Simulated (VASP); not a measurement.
# Sm in VASP: further runs

Sm is run at these levels: PBE; tasks: single point, relaxation of cell and atoms.

Program: VASP 6.6.1. These are calculated values, not measurements. Logs are shortened: lines on timing, memory, paths and dates and some standing lists are left out, and cuts for length are marked.

### Step 1. The cell of the first run

It takes space group Immm (No. 71, orthorhombic). The conventional cell has a = 3.772 Å, b = 3.829 Å, c = 5.375 Å, α = 90.00°, β = 90.00°, γ = 90.00°. Within 5.0 Å of Sm (site symmetry mmm) lie 12 Sm at 3.77 to 3.83 Å.

### Step 2. Single point, PBE, collinear spin, ferromagnetic start (xy shear strain of -1.5 %)

Contents of INCAR:

```
ALGO = Normal ; EDIFF = 1E-6
ENCUT = 520 ; GGA = PE
ISIF = 2 ; ISMEAR = -1
ISPIN = 2 ; LASPH = T
LCHARG = T ; LELF = T
LMAXMIX = 6 ; LORBIT = 11
LREAL = F ; LVHAR = T
LWAVE = F ; MAGMOM = 5
NBANDS = 18 ; NELM = 150
PREC = Accurate ; SIGMA = 0.03
```

Contents of KPOINTS:

```
k-points
0
Gamma
  12 12 12
```

Contents of POSCAR:

```
Sm
1.0
   -0.0201546683      2.6872891017      2.6872891017
    2.6872891017     -0.0201546683      2.6872891017
    2.6671344334      2.6671344334      0.0000000000
Sm
1
Direct
    0.0000000000      0.0000000000      0.0000000000
```

Potentials or basis: VASP PAW PBE potentials, release 64 (Sm).

Command:

```sh
$ cat potpaw_PBE.64/Sm/POTCAR > POTCAR
$ mpirun -np 1 vasp_std > vasp.out
```

OUTCAR:

```text
EDIFF = 1E-6
   ENCUT = 520
   GGA = PE
   ISIF = 2
   ISMEAR = -1
   ISPIN = 2
   LASPH = T
   LORBIT = 11
   LREAL = F
   NELM = 150
   PREC = Accurate

 ion  position               nearest neighbor table
   1  0.000  0.000  0.000-

  LATTYP: Found a body centered orthorhombic cell.
 ALAT       =     3.7718976884
 B/A-ratio  =     1.0151133502
 C/A-ratio  =     1.4249003148

  Lattice vectors:

 A1 = (   0.0201546683,  -2.6872891017,  -2.6872891017)
 A2 = (  -0.0201546683,   2.6872891017,  -2.6872891017)
 A3 = (   2.6872891017,  -0.0201546683,   2.6872891017)

Analysis of symmetry for initial positions (statically):
=====================================================================
 Subroutine PRICEL returns:
 Original cell was already a primitive cell.

 Routine SETGRP: Setting up the symmetry group for a
 body centered orthorhombic supercell.

 Subroutine GETGRP returns: Found  8 space group operations
 (whereof  8 operations were pure point group operations)
 out of a pool of  8 trial point group operations.

The static configuration has the point symmetry D_2h.

Analysis of symmetry for dynamics (positions and initial velocities):
=====================================================================
 Subroutine PRICEL returns:
 Original cell was already a primitive cell.

 Routine SETGRP: Setting up the symmetry group for a
 body centered orthorhombic supercell.

 Subroutine GETGRP returns: Found  8 space group operations
 (whereof  8 operations were pure point group operations)
 out of a pool of  8 trial point group operations.

The dynamic configuration has the point symmetry D_2h.

Analysis of structural, dynamic, and magnetic symmetry:
=====================================================================
 Subroutine PRICEL returns:
 Original cell was already a primitive cell.

 Routine SETGRP: Setting up the symmetry group for a
 body centered orthorhombic supercell.

 Subroutine GETGRP returns: Found  8 space group operations
 (whereof  8 operations were pure point group operations)
 out of a pool of  8 trial point group operations.

The overall configuration has the point symmetry D_2h.

 Subroutine INISYM returns: Found  8 space group operations
 (whereof  8 operations are pure point group operations),
 and found     1 'primitive' translations

----------------------------------------------------------------------------------------

                                     Primitive cell

  volume of cell :      38.8105

  direct lattice vectors                    reciprocal lattice vectors
    -0.020154668  2.687289102  2.687289102    -0.184676042  0.184676042  0.186061113
     2.687289102 -0.020154668  2.687289102     0.184676042 -0.184676042  0.186061113
     2.667134433  2.667134433  0.000000000     0.187467116  0.187467116 -0.186061113

  length of vectors
     3.800454136  3.800454136  3.771897688     0.320669953  0.320669953  0.323892848

  position of ions in fractional coordinates (direct lattice)
     0.000000000  0.000000000  0.000000000

  ion indices of the primitive-cell ions
   primitive index   ion index
                 1           1

----------------------------------------------------------------------------------------

 KPOINTS: k-points

Automatic generation of k-mesh.
 Grid dimensions read from file:
 generate k-points for:   12   12   12

 Generating k-lattice:

  Cartesian coordinates                     Fractional coordinates (reciprocal lattice)
    -0.015389670  0.015389670  0.015505093     0.083333333 -0.000000000  0.000000000
     0.015389670 -0.015389670  0.015505093    -0.000000000  0.083333333  0.000000000
     0.015622260  0.015622260 -0.015505093     0.000000000  0.000000000  0.083333333

  Length of vectors
     0.026722496  0.026722496  0.026991071

  Shift w.r.t. Gamma in fractional coordinates (k-lattice)
     0.000000000  0.000000000  0.000000000

 Subroutine IBZKPT returns following result:
 ===========================================

 Found    280 irreducible k-points:

 Following reciprocal coordinates:
            Coordinates               Weight
  0.000000  0.000000  0.000000      1.000000
  0.083333  0.000000  0.000000      4.000000
  0.166667  0.000000  0.000000      4.000000
  0.250000  0.000000  0.000000      4.000000
  0.333333  0.000000  0.000000      4.000000
  0.416667 -0.000000  0.000000      4.000000
[... 16 lines left out ...]
  0.500000  0.166667  0.000000      4.000000
 -0.416667  0.166667  0.000000      4.000000
 [... further k-points ...]
   k-points           NKPTS =    280   k-points in BZ     NKDIM =    280   number of bands    NBANDS=     18
   number of dos      NEDOS =    301   number of ions     NIONS =      1
   total plane-waves  NPLWV =  21952
   dimension x,y,z NGX =    28 NGY =   28 NGZ =   28
   dimension x,y,z NGXF=    56 NGYF=   56 NGZF=   56
   ions per type =               1
   NGX,Y,Z   is equivalent  to a cutoff of  12.25, 12.25, 12.34 a.u.
   NGXF,Y,Z  is equivalent  to a cutoff of  24.50, 24.50, 24.68 a.u.
 SYSTEM =  unknown system
   PREC   = accura    normal or accurate (medium, high low for compatibility)
   ISTART =      0    job   : 0-new  1-cont  2-samecut
   ICHARG =      2    charge: 1-file 2-atom 10-const
   ISPIN  =      2    spin polarized calculation?
   LNONCOLLINEAR =      F non collinear calculations
   LSORBIT =      F    spin-orbit coupling
   LASPH  =      T    aspherical Exc in radial PAW
   ENCUT  =  520.0 eV  38.22 Ry    6.18 a.u.   7.07  7.07  7.01*2*pi/ulx,y,z
   NELM   =    150;   NELMIN=  2; NELMDL= -5     # of ELM steps
   EDIFF  = 0.1E-05   stopping-criterion for ELM
   LREAL  =      F    real-space projection
   EDIFFG = 0.1E-04   stopping-criterion for IOM
   NSW    =      0    number of steps for IOM
   IBRION =     -1    ionic relax: 0-MD 1-quasi-New 2-CG
   NFREE  =      0    steps in history (QN), initial steepest desc. (CG)
   ISIF   =      2    stress and relaxation
   ISYM   =      2    0-nonsym 1-usesym 2-fastsym
   POTIM  = 0.5000    time-step for ionic-motion
   TEBEG  =    0.0;   TEEND  =   0.0 temperature during run
   PSTRESS=    0.0 pullay stress
   NELECT =      16.0000    total number of electrons
   NUPDOWN=      -1.0000    fix difference up-down
   EMIN   =  10.00;   EMAX   =-10.00  energy-range for DOS
   EFERMI =   0.00;   METHOD = LEGACY
   ISMEAR =    -1;   SIGMA  =   0.03  broadening in eV -4-tet -1-fermi 0-gaus
   EFERMI_NEDOS =   21; number of points for ismear=-14 and -15
   IALGO  =     38    algorithm
   IMIX   =      4    mixing-type and parameters
     AMIX     =   0.40;   BMIX     =  1.00
     AMIX_MAG =   1.60;   BMIX_MAG =  1.00
  volume/ion in A,a.u.               =      38.81       261.91
  Fermi-wavevector in a.u.,A,eV,Ry     =   1.218424  2.302488 20.198637  1.484558
  Thomas-Fermi vector in A             =   2.353711
   LORBIT       =     11    0 simple, 1 ext, 2 COOP (PROOUT), +10 PAW based schemes
   GGA     = PE    functional components
   LHFCALC =     F    Hartree Fock is set to
   AEXX    =    0.0000 exact exchange contribution
   IVDW    =     0    specifies the selected vdW correction
   LEPSILON=     F    determine dielectric tensor
   LRPA    =     F    only Hartree local field effects (RPA)
 spin polarized calculation
  energy-cutoff  :      520.00
  volume of cell :       38.81
 maximum number of plane-waves:      1057
   NGX = 15   NGY = 15   NGZ = 13

 number of electron      15.9999999 magnetization       6.5800417

 Free energy of the ion-electron system (eV)
  ---------------------------------------------------
  ext. energy  EPLUGINS =         0.00000000
  ---------------------------------------------------
  free energy    TOTEN  =        -9.33624287 eV

  energy without entropy =       -9.30605408  energy(sigma->0) =       -9.32114847

 E-fermi :   2.4292     XC(G=0):  -9.1863

 val. band max:        2.4282943747   @ k =  -0.4167   0.1667   0.4167
 cond. band min:       2.4294432325   @ k =  -0.4167  -0.4167   0.1667
 fundamental gap:      0.0011488578
 Fermi energy:         2.4292476684

 spin component 1

 k-point     1 :       0.0000    0.0000    0.0000
  band No.  band energies     occupation
      1     -37.6267      1.00000
      2     -16.9407      1.00000
      3     -16.9345      1.00000
      4     -16.9270      1.00000
      5      -1.9271      1.00000
      6       2.1724      0.99981
[... 10 lines left out ...]
     17       6.3440      0.00000
     18      11.0060      0.00000

 k-point     2 :       0.0833    0.0000    0.0000
  band No.  band energies     occupation
      1     -37.6231      1.00000
      2     -16.9846      1.00000
      3     -16.9418      1.00000
      4     -16.9328      1.00000
      5      -1.7591      1.00000
      6       2.1523      0.99990
[... 10 lines left out ...]
     17       6.2646      0.00000
     18      11.3565      0.00000

 k-point     3 :       0.1667    0.0000    0.0000
  band No.  band energies     occupation
      1     -37.6131      1.00000
      2     -17.1074      1.00000
      3     -16.9565      1.00000
      4     -16.9486      1.00000
      5      -1.2897      1.00000
      6       2.1058      0.99998
[... 10 lines left out ...]
     17       6.1732      0.00000
     18      11.7910      0.00000

 k-point     4 :       0.2500    0.0000    0.0000
  band No.  band energies     occupation
      1     -37.5993      1.00000
      2     -17.2699      1.00000
      3     -16.9762      1.00000
      4     -16.9701      1.00000
      5      -0.6303      1.00000
      6       2.0566      1.00000
[... 375 lines left out ...]
      4     -17.0480      1.00000
      5       0.6676      1.00000
      6       1.9987      1.00000
[... 10 lines left out ...]
     17       7.8786      0.00000
     18      10.7251      0.00000

 k-point    23 :       0.5000    0.1667    0.0000
  band No.  band energies     occupation
      1     -37.5666      1.00000
      2     -17.5173      1.00000
      3     -17.1152      1.00000
      4     -17.0484      1.00000
      5       0.9879      1.00000
      6       1.9860      1.00000
[... 10 lines left out ...]
     17       8.0104      0.00000
     18       9.7805      0.00000

 k-point    24 :      -0.4167    0.1667    0.0000
  band No.  band energies     occupation
      1     -37.5660      1.00000
      2     -17.5190      1.00000
      3     -17.1369      1.00000
      4     -17.0356      1.00000
      5       1.0511      1.00000
      6       1.9865      1.00000
[... 10 lines left out ...]
     17       8.3261      0.00000
     18       9.8114      0.00000

 [... further k-points ...]

 spin component 2

 k-point     1 :       0.0000    0.0000    0.0000
  band No.  band energies     occupation
      1     -34.9231      1.00000
      2     -14.8591      1.00000
      3     -14.8513      1.00000
      4     -14.8418      1.00000
      5      -0.7660      1.00000
      6       5.3123      0.00000
[... 10 lines left out ...]
     17       7.5583      0.00000
     18      12.7530      0.00000

 k-point     2 :       0.0833    0.0000    0.0000
  band No.  band energies     occupation
      1     -34.9186      1.00000
      2     -14.9104      1.00000
      3     -14.8599      1.00000
      4     -14.8484      1.00000
      5      -0.5915      1.00000
      6       4.9797      0.00000
[... 10 lines left out ...]
     17       7.5119      0.00000
     18      13.0721      0.00000

 k-point     3 :       0.1667    0.0000    0.0000
  band No.  band energies     occupation
      1     -34.9065      1.00000
      2     -15.0539      1.00000
      3     -14.8766      1.00000
      4     -14.8664      1.00000
      5      -0.1058      1.00000
      6       4.5403      0.00000
[... 10 lines left out ...]
     17       7.5126      0.00000
     18      13.0980      0.00000

 k-point     4 :       0.2500    0.0000    0.0000
  band No.  band energies     occupation
      1     -34.8899      1.00000
      2     -15.2427      1.00000
      3     -14.8991      1.00000
      4     -14.8908      1.00000
      5       0.5717      1.00000
      6       4.2069      0.00000
[... 375 lines left out ...]
      4     -14.9806      1.00000
      5       1.8829      1.00000
      6       3.6931      0.00000
[... 10 lines left out ...]
     17       9.2062      0.00000
     18      12.0240      0.00000

 k-point    23 :       0.5000    0.1667    0.0000
  band No.  band energies     occupation
      1     -34.8503      1.00000
      2     -15.5265      1.00000
      3     -15.0598      1.00000
      4     -14.9807      1.00000
      5       2.2369      0.99836
      6       3.6676      0.00000
[... 10 lines left out ...]
     17       9.3343      0.00000
     18      11.1357      0.00000

 k-point    24 :      -0.4167    0.1667    0.0000
  band No.  band energies     occupation
      1     -34.8496      1.00000
      2     -15.5290      1.00000
      3     -15.0850      1.00000
      4     -14.9658      1.00000
      5       2.3190      0.97528
      6       3.7109      0.00000
[... 10 lines left out ...]
     17       9.6798      0.00000
     18      11.1661      0.00000

 [... further k-points ...]
[... 5 lines left out ...]
  --------------------------------------------------------------------------------------
  -------------------------------------------------------------------------------------
  Total       -0.0409958     -0.0409958     -0.0421459      0.0709254      0.0000000      0.0000000
  in kB       -1.6923937     -1.6923937     -1.7398701      2.9279481      0.0000000      0.0000000
  external PRESSURE =      -1.7082192 kB  Pullay stress =       0.0000000 kB

 VOLUME and BASIS-vectors are now :
 -----------------------------------------------------------------------------
  energy-cutoff  :      520.00
  volume of cell :       38.81
      direct lattice vectors                 reciprocal lattice vectors
    -0.020154668  2.687289102  2.687289102    -0.184676042  0.184676042  0.186061113
     2.687289102 -0.020154668  2.687289102     0.184676042 -0.184676042  0.186061113
     2.667134433  2.667134433  0.000000000     0.187467116  0.187467116 -0.186061113

 POSITION                                       TOTAL-FORCE (eV/Angst)
 -----------------------------------------------------------------------------------
      0.00000      0.00000      0.00000         0.000000      0.000000      0.000000
 -----------------------------------------------------------------------------------
    total drift:                               -0.000000     -0.000000     -0.000000

  FREE ENERGIE OF THE ION-ELECTRON SYSTEM (eV)
  ---------------------------------------------------
  free  energy   TOTEN  =        -9.3362428656 eV

  energy  without entropy=       -9.3060540769  energy(sigma->0) =       -9.32114847

 total charge

# of ion       s       p       d       f       tot
--------------------------------------------------
    1        2.075   5.622   0.383   5.540  13.620

 magnetization (x)

# of ion       s       p       d       f       tot
--------------------------------------------------
    1       -0.006  -0.064   0.235   5.536   5.702
```

Wall time 17 min (1 thread of Intel Xeon Platinum 8259CL at 2.50GHz (Skylake/Cascade Lake), shared host); peak memory 0.44 GiB.

Results:

```
Free energy                                           : -9.3362 eV
Pressure                                              : -0.2 GPa
Net moment                                            : 6.58 μB per cell
Site moments                                          : Sm +5.70 μB
Valence electrons inside the program's atomic spheres : Sm 13.62
```

Caveat: the cell differs from its parent crystal (xy shear strain of -1.5 %); the magnetic or orbital state may not be the lowest; spin-orbit coupling is left out, which moves the levels of the heavy elements. The state reached can hang on the start; a lower one may exist.

(Continued in part 2 of 2.)
